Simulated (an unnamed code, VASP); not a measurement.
One calculation of Mo, two programs

```
Mo
1.0
    -1.69668    1.69668    1.63384
     1.69668   -1.69668    1.63384
     1.69668    1.69668   -1.63384
Mo
1
Direct
  0.00000 0.00000 0.00000
```

Change from the starting cell: strain +0.080 along x and y, +0.040 along z, atoms carried along.

Alike in both runs: task single point; functional r2SCAN; k mesh 22 × 22 × 22; occupations gaussian, width 0.15 eV; no spin polarisation.

```csv
,VASP,unnamed code
version,VASP 6.6.1,unnamed code
potentials or method,"VASP PAW PBE potentials, release 64 (Mo_sv)","scalar-relativistic, plane waves, PAW"
plane-wave cutoff (eV),520,500
valence electrons in the cell,14,14
```

VASP gave:

- gap on the k mesh at the Fermi level (eV): none
- pressure (GPa): -33.3
- traceless stress, the component that is largest in VASP (GPa): 5.49

**Question.** Which values does the unnamed code return?

**Answer.** gap on the k mesh at the Fermi level (eV): none; pressure (GPa): -33.8; traceless stress, the component that is largest in VASP (GPa): 5.49.

VASP's potentials were made for PBE, not for r2SCAN. A gap of «none» marks a metal or a gap that the smearing closes. Both programs put the cell under strong tension, so it lies far from rest at this level.

Noted on VASP's run: the cell as given lies far from equilibrium.

Cost of the runs:

|  | VASP | unnamed code |
| --- | --- | --- |
| wall time | not given | 29 s |
| run on | 1 core | 1 thread |
| processor | Intel Xeon 6975P-C (Granite Rapids) | Arm Neoverse V1 |
| launch command | `mpirun -np 1 vasp_std > vasp.out` | `dft run input.yaml --threads 1 --pin off --max-ram 2560MiB --backend cpu --events-out ev --progress --plain --runs-dir out` |

Each time is that of a single run on a shared host, so it is rough. A time includes anything else that the run computed. The unnamed code was a development build.
